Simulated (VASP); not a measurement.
# SiO2 (I-42d) in VASP: notebook, part 2 of 2

VASP 6.6.1. The steps go on from the part before.

### 3 Single point, HF

Input file POSCAR:

```
SiO2
1.0
   -2.4719631570      2.4719631570      3.6578428214
    2.4719631570     -2.4719631570      3.6578428214
    2.4719631570      2.4719631570     -3.6578428214
Si O
2 4
Direct
    0.0000000000      0.0000000000      0.0000000000
    0.7500000000      0.2500000000      0.5000000000
    0.9733623208      0.6250000000      0.8483623208
    0.3750000000      0.2233623208      0.3483623208
    0.7766376792      0.1250000000      0.1516376792
    0.8750000000      0.0266376792      0.6516376792
```

Input file INCAR.step1:

```
ALGO = Normal ; EDIFF = 1E-5
ENCUT = 520 ; GGA = PE
ISIF = 2 ; ISMEAR = 0
LASPH = True ; LREAL = False
LWAVE = True ; NBANDS = 25
NELM = 80 ; PREC = Accurate
SIGMA = 0.01
```

Input file INCAR.step2:

```
AEXX = 1.0 ; AGGAC = 0.0
ALDAC = 0.0 ; ALGO = Normal
EDIFF = 1E-6 ; ENCUT = 520
GGA = PE ; ISIF = 2
ISMEAR = 0 ; ISTART = 1
LASPH = True ; LCHARG = True
LELF = True ; LHFCALC = True
LREAL = False ; LVHAR = True
LWAVE = False ; NBANDS = 25
NELM = 80 ; PREC = Accurate
PRECFOCK = Fast ; SIGMA = 0.01
```

Input file KPOINTS:

```
k-points
0
Gamma
  4 4 4
```

Potentials or basis: VASP PAW PBE potentials, release 64 (Si, O).

Started as:

```
cat potpaw_PBE.64/Si/POTCAR potpaw_PBE.64/O/POTCAR > POTCAR
cp INCAR.step1 INCAR
mpirun -np 1 vasp_std > vasp.out
cp INCAR.step2 INCAR
mpirun -np 1 vasp_std > vasp.out
```

OUTCAR:

```text
AEXX = 1.0
   EDIFF = 1E-6
   ENCUT = 520
   GGA = PE
   ISIF = 2
   ISMEAR = 0
   ISTART = 1
   LASPH = True
   LHFCALC = True
   LREAL = False
   NELM = 80
   PREC = Accurate
   PRECFOCK = Fast

 ion  position               nearest neighbor table
   1  0.000  0.000  0.000-   4 1.61   5 1.61   6 1.61   3 1.61   2 3.07   2 3.07   2 3.07   2 3.07

   2  0.750  0.250  0.500-   3 1.61   5 1.61   6 1.61   4 1.61   1 3.07   1 3.07   1 3.07   1 3.07

   3  0.973  0.625  0.848-   2 1.61   1 1.61
   4  0.375  0.223  0.348-   1 1.61   2 1.61
   5  0.777  0.125  0.152-   1 1.61   2 1.61
   6  0.875  0.027  0.652-   1 1.61   2 1.61

  LATTYP: Found a body centered tetragonal cell.
 ALAT       =     4.9439263140
 C/A-ratio  =     1.4797319333

  Lattice vectors:

 A1 = (  -2.4719631570,   2.4719631570,   3.6578428214)
 A2 = (   2.4719631570,  -2.4719631570,   3.6578428214)
 A3 = (   2.4719631570,   2.4719631570,  -3.6578428214)

Analysis of symmetry for initial positions (statically):
=====================================================================
 Subroutine PRICEL returns:
 Original cell was already a primitive cell.

 Routine SETGRP: Setting up the symmetry group for a
 body centered tetragonal supercell.

 Subroutine GETGRP returns: Found  8 space group operations
 (whereof  4 operations were pure point group operations)
 out of a pool of 16 trial point group operations.

The static configuration has the point symmetry S_4 .
 The point group associated with its full space group is D_2d.

Analysis of symmetry for dynamics (positions and initial velocities):
=====================================================================
 Subroutine PRICEL returns:
 Original cell was already a primitive cell.

 Routine SETGRP: Setting up the symmetry group for a
 body centered tetragonal supercell.

 Subroutine GETGRP returns: Found  8 space group operations
 (whereof  4 operations were pure point group operations)
 out of a pool of 16 trial point group operations.

The dynamic configuration has the point symmetry S_4 .
 The point group associated with its full space group is D_2d.

 Subroutine INISYM returns: Found  8 space group operations
 (whereof  4 operations are pure point group operations),
 and found     1 'primitive' translations

----------------------------------------------------------------------------------------

                                     Primitive cell

  volume of cell :      89.4065

  direct lattice vectors                    reciprocal lattice vectors
    -2.471963157  2.471963157  3.657842821     0.000000000  0.202268387  0.136692588
     2.471963157 -2.471963157  3.657842821     0.202268387  0.000000000  0.136692588
     2.471963157  2.471963157 -3.657842821     0.202268387  0.202268387  0.000000000

  length of vectors
     5.059744836  5.059744836  5.059744836     0.244125713  0.244125713  0.286050696

[... 53 lines left out ...]
 -0.250000  0.250000  0.250000      4.000000
  0.500000  0.500000  0.250000      4.000000
 -0.250000  0.500000  0.250000      8.000000
 -0.250000 -0.250000  0.250000      2.000000
  0.500000  0.500000  0.500000      1.000000
   k-points           NKPTS =     13   k-points in BZ     NKDIM =     64   number of bands    NBANDS=     25
   number of dos      NEDOS =    301   number of ions     NIONS =      6
   total plane-waves  NPLWV =  64000
   dimension x,y,z NGX =    40 NGY =   40 NGZ =   40
   dimension x,y,z NGXF=    80 NGYF=   80 NGZF=   80
   ions per type =               2   4
   NGX,Y,Z   is equivalent  to a cutoff of  13.14, 13.14, 13.14 a.u.
   NGXF,Y,Z  is equivalent  to a cutoff of  26.29, 26.29, 26.29 a.u.
 SYSTEM =  unknown system
   PREC   = accura    normal or accurate (medium, high low for compatibility)
   ISTART =      1    job   : 0-new  1-cont  2-samecut
   ICHARG =      0    charge: 1-file 2-atom 10-const
   ISPIN  =      1    spin polarized calculation?
   LNONCOLLINEAR =      F non collinear calculations
   LSORBIT =      F    spin-orbit coupling
   LASPH  =      T    aspherical Exc in radial PAW
   ENCUT  =  520.0 eV  38.22 Ry    6.18 a.u.   9.41  9.41  9.41*2*pi/ulx,y,z
   NELM   =     80;   NELMIN=  2; NELMDL=  0     # of ELM steps
   EDIFF  = 0.1E-05   stopping-criterion for ELM
   LREAL  =      F    real-space projection
   EDIFFG = 0.1E-04   stopping-criterion for IOM
   NSW    =      0    number of steps for IOM
   IBRION =     -1    ionic relax: 0-MD 1-quasi-New 2-CG
   NFREE  =      0    steps in history (QN), initial steepest desc. (CG)
   ISIF   =      2    stress and relaxation
   ISYM   =      3    0-nonsym 1-usesym 2-fastsym
   POTIM  = 0.5000    time-step for ionic-motion
   TEBEG  =    0.0;   TEEND  =   0.0 temperature during run
   PSTRESS=    0.0 pullay stress
   NELECT =      32.0000    total number of electrons
   NUPDOWN=      -1.0000    fix difference up-down
   EMIN   =  10.00;   EMAX   =-10.00  energy-range for DOS
   EFERMI =   0.00;   METHOD = LEGACY
   ISMEAR =     0;   SIGMA  =   0.01  broadening in eV -4-tet -1-fermi 0-gaus
   EFERMI_NEDOS =   21; number of points for ismear=-14 and -15
   IALGO  =     38    algorithm
   IMIX   =      1    mixing-type and parameters
     AMIX     =   0.40;   BMIX     =  1.00
     AMIX_MAG =   1.60;   BMIX_MAG =  1.00
  volume/ion in A,a.u.               =      14.90       100.56
  Fermi-wavevector in a.u.,A,eV,Ry     =   1.162345  2.196514 18.382104  1.351047
  Thomas-Fermi vector in A             =   2.298907
   LORBIT       =      0    0 simple, 1 ext, 2 COOP (PROOUT), +10 PAW based schemes
   GGA     = PE    functional components
   LHFCALC =     T    Hartree Fock is set to
   PRECFOCK=fast      Normal, Fast or Accurate (Low or Medium for compatibility)
   ENCUT4O =  -1.0   cutoff for four orbital integrals eV
   NKREDX  =     1    reduce k-point grid by
   NKREDY  =     1    reduce k-point grid by
   NKREDZ  =     1    reduce k-point grid by
   AEXX    =    1.0000 exact exchange contribution
   HFSCREEN=    0.0000 screening length (either q_TF or 0.3 A-1)
   HFSCREENC=   0.0000 screening length for correlation (either q_TF or 0.3 A-1)
   ENCUTFOCK=  -1.0 apply spherical cutoff to Coloumb kernel
   IVDW    =     0    specifies the selected vdW correction
   LEPSILON=     F    determine dielectric tensor
   LRPA    =     F    only Hartree local field effects (RPA)
 non-spin polarized calculation
 Gauss-broadening in eV      SIGMA  =   0.01
  energy-cutoff  :      520.00
  volume of cell :       89.41
 maximum number of plane-waves:      2429
 NGX is ok and might be reduce to    40

 number of electron      32.0000005 magnetization

 Free energy of the ion-electron system (eV)
  ---------------------------------------------------
  ext. energy  EPLUGINS =         0.00000000
  ---------------------------------------------------
  free energy    TOTEN  =       -98.52717839 eV

  energy without entropy =      -98.52717839  energy(sigma->0) =      -98.52717839

 E-fermi :  -6.2504     XC(G=0):   0.0000

 val. band max:       -6.3599611021   @ k =   0.0000   0.0000   0.0000
 cond. band min:       9.6288181562   @ k =   0.0000   0.0000   0.0000
 fundamental gap:     15.9887792583
 Fermi energy:        -6.2504226638

 k-point     1 :       0.0000    0.0000    0.0000
  band No.  band energies     occupation
      1     -31.5783      2.00000
      2     -29.1236      2.00000
      3     -29.1236      2.00000
      4     -29.0465      2.00000
      5     -17.1288      2.00000
      6     -12.7094      2.00000
[... 353 lines left out ...]
     24      18.4674      0.00000
     25      19.1544      0.00000

------------------------ aborting loop because EDIFF is reached ----------------------------------------

  FORCE on cell =-STRESS in cart. coord.  units (eV):
  Direction    XX          YY          ZZ          XY          YZ          ZX
  --------------------------------------------------------------------------------------
  -------------------------------------------------------------------------------------
  Total       -2.8095033     -2.8095033     -2.5801526      0.0000000      0.0000000      0.0000000
  in kB      -50.3467108    -50.3467108    -46.2367138      0.0000000      0.0000000      0.0000000
  external PRESSURE =     -48.9767118 kB  Pullay stress =       0.0000000 kB

 VOLUME and BASIS-vectors are now :
 -----------------------------------------------------------------------------
  energy-cutoff  :      520.00
  volume of cell :       89.41
      direct lattice vectors                 reciprocal lattice vectors
    -2.471963157  2.471963157  3.657842821     0.000000000  0.202268387  0.136692588
     2.471963157 -2.471963157  3.657842821     0.202268387  0.000000000  0.136692588
     2.471963157  2.471963157 -3.657842821     0.202268387  0.202268387  0.000000000

 POSITION                                       TOTAL-FORCE (eV/Angst)
 -----------------------------------------------------------------------------------
      0.00000      0.00000      0.00000        -0.000000     -0.000000      0.000000
     -0.00000      2.47196      1.82892        -0.000000     -0.000000      0.000000
      1.23598      2.95826      2.74338        -0.000000     -0.515293      0.000000
      0.48630      1.23598      0.91446        -0.515293     -0.000000      0.000000
     -1.23598      1.98567      2.74338        -0.000000      0.515293      0.000000
     -0.48630      3.70794      0.91446         0.515293      0.000000      0.000000
 -----------------------------------------------------------------------------------
    total drift:                               -0.000001     -0.000002     -0.000007

  FREE ENERGIE OF THE ION-ELECTRON SYSTEM (eV)
  ---------------------------------------------------
  free  energy   TOTEN  =       -98.5271783915 eV

  energy  without entropy=      -98.5271783915  energy(sigma->0) =      -98.52717839
```

Run time: 17 min. Hardware: 1 thread of Intel Xeon 6975P-C (Granite Rapids), shared host; peak memory 0.26 GiB.

Results:

| Property | Result |
| --- | --- |
| Free energy | -98.5272 eV |
| Pressure | -4.9 GPa |
| Largest force | 0.515 eV/Å |
| Band gap on the k mesh | 15.99 eV |

Forces on the atoms (eV/Å):
```
Si   0.000  0.000  0.000
Si   0.000  0.000  0.000
O    0.000 -0.515  0.000
O   -0.515  0.000  0.000
O    0.000  0.515  0.000
O    0.515  0.000  0.000
```

Stress tensor (GPa, compression positive):
```
-5.03  0.00  0.00
 0.00 -5.03  0.00
 0.00  0.00 -4.62
```

Levels at points of the mesh, in eV from the valence-band top:
```tsv
k point	band 12	band 13	band 14	band 15	band 16	band 17	band 18	band 19	band 20	band 21
(0.00, 0.00, 0.00)	-1.69	-1.65	-0.87	0.00	0.00	15.99	19.96	22.65	22.65	22.73
(0.50, 0.00, 0.00)	-1.87	-1.78	-0.87	-0.53	-0.17	18.85	18.98	20.59	21.70	22.72
(0.50, 0.50, 0.00)	-2.47	-1.18	-1.18	-0.35	-0.35	19.35	19.35	21.98	21.98	22.72
(0.50, 0.50, 0.50)	-2.43	-1.81	-1.81	-0.33	-0.33	19.20	19.20	21.35	21.35	23.34
```

Caveat: the cell stands under tension; the PAW data sets were made with another functional, which shifts forces and pressure a little.
